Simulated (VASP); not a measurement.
# YI (P-3m1) in VASP: single point with LDA

Aim: the single point of YI with LDA.

Program: VASP 6.6.1. These are calculated values, not measurements. Logs are shortened: lines on timing, memory, paths and dates and some standing lists are left out, and cuts for length are marked.

## (1) The cell of the first run

Symmetry: P-3m1, No. 164, trigonal system. Conventional cell: a = 3.956 Å, b = 3.956 Å, c = 11.079 Å, α = 90.00°, β = 90.00°, γ = 120.00°. Y (site symmetry 3m) has 3 I at 3.13 Å and 9 Y at 3.62 to 3.96 Å within 4.1 Å. I (site symmetry 3m) has 3 Y at 3.13 Å and 6 I at 3.96 Å within 4.1 Å.

## (2) Single point, LDA, collinear spin

Input file POSCAR:

```
YI
1.0
    3.9559735753      0.0000000000      0.0000000000
   -1.9779867876      3.4259736129      0.0000000000
    0.0000000000      0.0000000000     11.0794760000
Y I
2 2
Direct
    0.6666666667      0.3333333333      0.6267270000
    0.3333333333      0.6666666667      0.3732730000
    0.3333333333      0.6666666667      0.8199750000
    0.6666666667      0.3333333333      0.1800250000
```

Input file INCAR.step1:

```
ALGO     = Normal         # electronic algorithm
EDIFF    = 1E-6           # SCF threshold, eV
ENCUT    = 520            # plane-wave cutoff, eV
GGA      = CA             # functional
ISIF     = 2              # what is computed and relaxed
ISMEAR   = -1             # smearing method
ISPIN    = 2              # spin polarisation
LASPH    = T              # aspherical terms in the spheres
LCHARG   = T              # write CHGCAR
LMAXMIX  = 4              # l up to which the mixer works
LREAL    = F              # projectors in reciprocal space
LWAVE    = F              # write WAVECAR
MAGMOM   = 0.2 0.2 0 0    # initial moments
NBANDS   = 30             # bands
NELM     = 150            # most SCF steps
PREC     = Accurate       # precision mode
SIGMA    = 0.05           # smearing width, eV
```

Input file KPOINTS.step1:

```
k-points
0
Gamma
  7 7 3
```

Input file INCAR.step2:

```
ALGO     = Normal         # electronic algorithm
EDIFF    = 1E-6           # SCF threshold, eV
ENCUT    = 520            # plane-wave cutoff, eV
GGA      = CA             # functional
ICHARG   = 11             # starting density
ISIF     = 2              # what is computed and relaxed
ISMEAR   = -5             # smearing method
ISPIN    = 2              # spin polarisation
LASPH    = T              # aspherical terms in the spheres
LCHARG   = F              # write CHGCAR
LMAXMIX  = 4              # l up to which the mixer works
LORBIT   = 11             # projections on sites
LREAL    = F              # projectors in reciprocal space
LWAVE    = F              # write WAVECAR
MAGMOM   = 0.2 0.2 0 0    # initial moments
NEDOS    = 2001           # points of the DOS
NELM     = 150            # most SCF steps
PREC     = Accurate       # precision mode
SIGMA    = 0.05           # smearing width, eV
```

Input file KPOINTS.step2:

```
k-points
0
Gamma
  11 11 5
```

Potentials or basis: VASP PAW LDA potentials, release 64 (Y_sv, I).

Command:

```sh
$ cat potpaw_LDA.64/Y_sv/POTCAR potpaw_LDA.64/I/POTCAR > POTCAR
$ cp INCAR.step1 INCAR
$ cp KPOINTS.step1 KPOINTS
$ mpirun -np 1 vasp_std > vasp.out
$ cp INCAR.step2 INCAR
$ cp KPOINTS.step2 KPOINTS
$ mpirun -np 1 vasp_std > vasp.out
```

OUTCAR:

```text
EDIFF = 1E-6
   ENCUT = 520
   GGA = CA
   ICHARG = 11
   ISIF = 2
   ISMEAR = -5
   ISPIN = 2
   LASPH = T
   LORBIT = 11
   LREAL = F
   NELM = 150
   PREC = Accurate

 ion  position               nearest neighbor table
   1  0.667  0.333  0.627-   3 3.13   3 3.13   3 3.13   2 3.62   2 3.62   2 3.62
   2  0.333  0.667  0.373-   4 3.13   4 3.13   4 3.13   1 3.62   1 3.62   1 3.62
   3  0.333  0.667  0.820-   1 3.13   1 3.13   1 3.13
   4  0.667  0.333  0.180-   2 3.13   2 3.13   2 3.13

  LATTYP: Found a hexagonal cell.
 ALAT       =     3.9559735753
 C/A-ratio  =     2.8006951485

  Lattice vectors:

 A1 = (   3.9559735753,   0.0000000000,   0.0000000000)
 A2 = (  -1.9779867876,   3.4259736129,   0.0000000000)
 A3 = (   0.0000000000,   0.0000000000,  11.0794760000)

Analysis of symmetry for initial positions (statically):
=====================================================================
 Subroutine PRICEL returns:
 Original cell was already a primitive cell.

 Routine SETGRP: Setting up the symmetry group for a
 hexagonal supercell.

 Subroutine GETGRP returns: Found 12 space group operations
 (whereof 12 operations were pure point group operations)
 out of a pool of 24 trial point group operations.

The static configuration has the point symmetry D_3d.

Analysis of symmetry for dynamics (positions and initial velocities):
=====================================================================
 Subroutine PRICEL returns:
 Original cell was already a primitive cell.

 Routine SETGRP: Setting up the symmetry group for a
 hexagonal supercell.

 Subroutine GETGRP returns: Found 12 space group operations
 (whereof 12 operations were pure point group operations)
 out of a pool of 24 trial point group operations.

The dynamic configuration has the point symmetry D_3d.

Analysis of structural, dynamic, and magnetic symmetry:
=====================================================================
 Subroutine PRICEL returns:
 Original cell was already a primitive cell.

 Routine SETGRP: Setting up the symmetry group for a
 hexagonal supercell.

 Subroutine GETGRP returns: Found 12 space group operations
 (whereof 12 operations were pure point group operations)
 out of a pool of 24 trial point group operations.

The overall configuration has the point symmetry D_3d.

 Subroutine INISYM returns: Found 12 space group operations
 (whereof 12 operations are pure point group operations),
 and found     1 'primitive' translations

----------------------------------------------------------------------------------------

                                     Primitive cell

  volume of cell :     150.1608

  direct lattice vectors                    reciprocal lattice vectors
     3.955973575  0.000000000  0.000000000     0.252782275  0.145943914  0.000000000
    -1.977986788  3.425973613  0.000000000     0.000000000  0.291887829  0.000000000
     0.000000000  0.000000000 11.079476000     0.000000000  0.000000000  0.090256976

  length of vectors
     3.955973575  3.955973575 11.079476000     0.291887829  0.291887829  0.090256976

  position of ions in fractional coordinates (direct lattice)
     0.666666667  0.333333333  0.626727000
     0.333333333  0.666666667  0.373273000
     0.333333333  0.666666667  0.819975000
     0.666666667  0.333333333  0.180025000

  ion indices of the primitive-cell ions
   primitive index   ion index
                 1           1
                 2           2
                 3           3
                 4           4

----------------------------------------------------------------------------------------

 KPOINTS: k-points

Automatic generation of k-mesh.
 Grid dimensions read from file:
 generate k-points for:   11   11    5

 Generating k-lattice:

  Cartesian coordinates                     Fractional coordinates (reciprocal lattice)
     0.022980207  0.013267629  0.000000000     0.090909091 -0.000000000  0.000000000
     0.000000000  0.026535257  0.000000000     0.000000000  0.090909091  0.000000000
     0.000000000  0.000000000  0.018051395     0.000000000  0.000000000  0.200000000

  Length of vectors
     0.026535257  0.026535257  0.018051395

  Shift w.r.t. Gamma in fractional coordinates (k-lattice)
     0.000000000  0.000000000  0.000000000

 TETIRR: Found    860 inequivalent tetrahedra from     3630

 Subroutine IBZKPT returns following result:
 ===========================================

 Found     68 irreducible k-points:

 Following reciprocal coordinates:
            Coordinates               Weight
  0.000000  0.000000  0.000000      1.000000
  0.090909 -0.000000  0.000000      6.000000
  0.181818  0.000000  0.000000      6.000000
  0.272727  0.000000  0.000000      6.000000
  0.363636  0.000000  0.000000      6.000000
  0.454545  0.000000  0.000000      6.000000
[... 16 lines left out ...]
  0.000000  0.272727  0.200000      6.000000
  0.363636  0.000000  0.200000      6.000000
 [... further k-points ...]
   k-points           NKPTS =     68   k-points in BZ     NKDIM =     68   number of bands    NBANDS=     22
   number of dos      NEDOS =   2001   number of ions     NIONS =      4
   total plane-waves  NPLWV =  75600
   dimension x,y,z NGX =    30 NGY =   30 NGZ =   84
   dimension x,y,z NGXF=    60 NGYF=   60 NGZF=  168
   ions per type =               2   2
   NGX,Y,Z   is equivalent  to a cutoff of  12.61, 12.61, 12.60 a.u.
   NGXF,Y,Z  is equivalent  to a cutoff of  25.21, 25.21, 25.21 a.u.
 SYSTEM =  unknown system
   PREC   = accura    normal or accurate (medium, high low for compatibility)
   ISTART =      0    job   : 0-new  1-cont  2-samecut
   ICHARG =     11    charge: 1-file 2-atom 10-const
   ISPIN  =      2    spin polarized calculation?
   LNONCOLLINEAR =      F non collinear calculations
   LSORBIT =      F    spin-orbit coupling
   LASPH  =      T    aspherical Exc in radial PAW
   ENCUT  =  520.0 eV  38.22 Ry    6.18 a.u.   7.36  7.36 20.60*2*pi/ulx,y,z
   NELM   =    150;   NELMIN=  2; NELMDL=  0     # of ELM steps
   EDIFF  = 0.1E-05   stopping-criterion for ELM
   LREAL  =      F    real-space projection
   EDIFFG = 0.1E-04   stopping-criterion for IOM
   NSW    =      0    number of steps for IOM
   IBRION =     -1    ionic relax: 0-MD 1-quasi-New 2-CG
   NFREE  =      0    steps in history (QN), initial steepest desc. (CG)
   ISIF   =      2    stress and relaxation
   ISYM   =      2    0-nonsym 1-usesym 2-fastsym
   POTIM  = 0.5000    time-step for ionic-motion
   TEBEG  =    0.0;   TEEND  =   0.0 temperature during run
   PSTRESS=    0.0 pullay stress
   NELECT =      36.0000    total number of electrons
   NUPDOWN=      -1.0000    fix difference up-down
   EMIN   =  10.00;   EMAX   =-10.00  energy-range for DOS
   EFERMI =   0.00;   METHOD = LEGACY
   ISMEAR =    -5;   SIGMA  =   0.05  broadening in eV -4-tet -1-fermi 0-gaus
   EFERMI_NEDOS =   21; number of points for ismear=-14 and -15
   IALGO  =     38    algorithm
   IMIX   =      4    mixing-type and parameters
     AMIX     =   0.40;   BMIX     =  1.00
     AMIX_MAG =   1.60;   BMIX_MAG =  1.00
  volume/ion in A,a.u.               =      37.54       253.33
  Fermi-wavevector in a.u.,A,eV,Ry     =   1.017006  1.921862 14.072519  1.034301
  Thomas-Fermi vector in A             =   2.150382
   LORBIT       =     11    0 simple, 1 ext, 2 COOP (PROOUT), +10 PAW based schemes
   GGA     = CA    functional components
   LHFCALC =     F    Hartree Fock is set to
   AEXX    =    0.0000 exact exchange contribution
   IVDW    =     0    specifies the selected vdW correction
   LEPSILON=     F    determine dielectric tensor
   LRPA    =     F    only Hartree local field effects (RPA)
 spin polarized calculation
 Fermi weights with tetrahedron method with Bloechl corrections
  energy-cutoff  :      520.00
  volume of cell :      150.16
 maximum number of plane-waves:      4103
 NGX is ok and might be reduce to    30

 number of electron      36.0000003 magnetization       0.8640722

 Free energy of the ion-electron system (eV)
  ---------------------------------------------------
  ext. energy  EPLUGINS =         0.00000000
  ---------------------------------------------------
  free energy    TOTEN  =       -21.27443612 eV

  energy without entropy =      -21.27443612  energy(sigma->0) =      -21.27443612

 E-fermi :   3.5573     XC(G=0):  -8.8832

 val. band max:        3.6067023691   @ k =   0.1818   0.1818   0.0000
 cond. band min:       3.5515092793   @ k =   0.0909   0.0909   0.2000
 fundamental gap:     -0.0551930899
 Fermi energy:         3.5573150784

 spin component 1

 k-point     1 :       0.0000    0.0000    0.0000
  band No.  band energies     occupation
      1     -39.3899      1.00000
      2     -39.3618      1.00000
      3     -19.6013      1.00000
      4     -19.4336      1.00000
      5     -19.4336      1.00000
      6     -19.3877      1.00000
[... 574 lines left out ...]
      6     -19.4695      1.00000
[... 14 lines left out ...]
     21       5.3300      0.00000
     22       6.1605      0.00000

 [... further k-points ...]

 spin component 2

 k-point     1 :       0.0000    0.0000    0.0000
  band No.  band energies     occupation
      1     -39.2912      1.00000
      2     -39.2638      1.00000
      3     -19.4661      1.00000
      4     -19.3199      1.00000
      5     -19.3199      1.00000
      6     -19.2754      1.00000
[... 574 lines left out ...]
      6     -19.3453      1.00000
[... 14 lines left out ...]
     21       5.5571      0.00000
     22       6.2886      0.00000

 [... further k-points ...]

------------------------ aborting loop because EDIFF is reached ----------------------------------------

  FORCE on cell =-STRESS in cart. coord.  units (eV):
  Direction    XX          YY          ZZ          XY          YZ          ZX
  --------------------------------------------------------------------------------------
  -------------------------------------------------------------------------------------
  Total       -2.9923445     -2.9923445     -2.8497593     -0.0000000      0.0000000      0.0000000
  in kB      -31.9275478    -31.9275478    -30.4062002     -0.0000000      0.0000000      0.0000000
  external PRESSURE =     -31.4204319 kB  Pullay stress =       0.0000000 kB

 VOLUME and BASIS-vectors are now :
 -----------------------------------------------------------------------------
  energy-cutoff  :      520.00
  volume of cell :      150.16
      direct lattice vectors                 reciprocal lattice vectors
     3.955973575  0.000000000  0.000000000     0.252782275  0.145943914  0.000000000
    -1.977986788  3.425973613  0.000000000     0.000000000  0.291887829  0.000000000
     0.000000000  0.000000000 11.079476000     0.000000000  0.000000000  0.090256976

 POSITION                                       TOTAL-FORCE (eV/Angst)
 -----------------------------------------------------------------------------------
      1.97799      1.14199      6.94381        -0.000000      0.000000      0.248674
     -0.00000      2.28398      4.13567         0.000000      0.000000     -0.248674
     -0.00000      2.28398      9.08489         0.000000     -0.000000     -0.365638
      1.97799      1.14199      1.99458        -0.000000      0.000000      0.365638
 -----------------------------------------------------------------------------------
    total drift:                               -0.000000      0.000000     -0.000000

  FREE ENERGIE OF THE ION-ELECTRON SYSTEM (eV)
  ---------------------------------------------------
  free  energy   TOTEN  =       -21.2744361215 eV

  energy  without entropy=      -21.2744361215  energy(sigma->0) =      -21.27443612

 total charge

# of ion       s       p       d       f       tot
--------------------------------------------------
    1        2.213   6.248   0.881   0.017   9.361
    2        2.213   6.248   0.881   0.017   9.361
    3        1.513   2.791   0.022   0.000   4.326
    4        1.513   2.791   0.022   0.000   4.326
--------------------------------------------------
tot          7.453  18.079   1.807   0.035  27.374

 magnetization (x)

# of ion       s       p       d       f       tot
--------------------------------------------------
    1        0.011   0.041   0.228   0.002   0.281
    2        0.011   0.041   0.228   0.002   0.281
    3       -0.000   0.008   0.002   0.000   0.010
    4       -0.000   0.008   0.002   0.000   0.010
--------------------------------------------------
tot          0.021   0.098   0.460   0.003   0.583
```

It took 10 min on 1 thread of Intel Xeon 8481C, shared host; peak memory 0.48 GiB.

What came out:

- Net moment: 0.86 μB per cell
- Site moments: Y +0.28; I +0.01 μB
- Valence electrons inside the program's atomic spheres: Y 9.36; I 4.33

Caveat: a moment this small can come from the mesh or the smearing; spin-orbit coupling is left out, which moves the levels of the heavy elements.
